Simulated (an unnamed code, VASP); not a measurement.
# CsOs2: VASP beside the unnamed code

The input INCAR:

```
PREC = Accurate
ENCUT = 560
EDIFF = 1E-6
ISMEAR = 0
SIGMA = 0.1
LREAL = F
LASPH = T
NELM = 200
ALGO = Normal
ISIF = 2
LWAVE = F
LCHARG = F
ISPIN = 2
MAGMOM = 0 1 1
LORBIT = 11
LMAXMIX = 4
GGA = PE
NBANDS = 32
GGA_COMPAT = F
```

KPOINTS

```
regular mesh
0
Gamma
  4 4 4
```

The input POSCAR:

```
CsOs2
1.0
    0.0000000000      3.2515676592      3.2515676592
    3.2515676592      0.0000000000      3.2515676592
    3.2515676592      3.2515676592      0.0000000000
Cs Os
1 2
Direct
    0.0000000000      0.0000000000      0.0000000000
    0.7500000000      0.7500000000      0.7500000000
    0.5000000000      0.5000000000      0.5000000000
```

Input for the unnamed code:

```yaml
crystal:
  lattice:
    - [0.0, 3.2515676592, 3.2515676592]
    - [3.2515676592, 0.0, 3.2515676592]
    - [3.2515676592, 3.2515676592, 0.0]
  atoms:
    - { symbol: Cs, position: [0.0, 0.0, 0.0] }
    - { symbol: Os, position: [0.75, 0.75, 0.75], spin: 1.0 }
    - { symbol: Os, position: [0.5, 0.5, 0.5], spin: 1.0 }
basis:
  ecutwfc: 420
kpoints:
  mp_grid: { grid: [4, 4, 4] }
hamiltonian:
  xc: pbe
scf:
  occupations: { method: gaussian, width: 0.1 }
  lower_state_search: "off"
output:
  forces: true
  stress: true
  eigenvalues: true
  populations: true
magnetization:
  spin_polarized: true
```

Change from the starting cell: species swapped into the Cu2Se type (F-43m, No. 216).

Alike in both runs: task single point; functional PBE; k mesh 4 × 4 × 4; occupations gaussian, width 0.1 eV; collinear spin.

|  | VASP | unnamed code |
| --- | --- | --- |
| version | VASP 6.6.1 | unnamed code |
| potentials or method | VASP PAW PBE potentials, release 64 (Cs_sv, Os_sv_GW) | scalar-relativistic, plane waves, PAW |
| plane-wave cutoff (eV) | 560 | 420 |
| valence electrons in the cell | 41 | 41 |

The unnamed code gave:

* gap on the k mesh at the Fermi level (eV): none
* pressure (GPa): 0.0
* net moment per atom (μB): 0.00

Problem. Estimate VASP's values.

Solution. gap on the k mesh at the Fermi level (eV): none; pressure (GPa): 0.7; net moment per atom (μB): 0.00.

A gap of «none» marks a metal or a gap that the smearing closes. The unnamed code's warnings: seeded moment not kept.

The k mesh is coarse, so the values compare programs but aren't converged. Spin-orbit coupling is off throughout.

How long it took:

|  | VASP | unnamed code |
| --- | --- | --- |
| wall time | not given | 5.8 s |
| run on | 1 core | 1 thread |
| processor | AMD EPYC 7R13 (Zen 3) | Arm Neoverse V1 |
| launch command | `mpirun -np 1 vasp_std > vasp.out` | `dft run input.yaml --threads 1 --pin off --max-ram 2048MiB --backend cpu --events-out ev --progress --plain --runs-dir out` |

Each run was timed once on a shared host, so it is rough. A run may also have computed things that aren't shown. The unnamed code was a development build. These times show the scale of the cost.
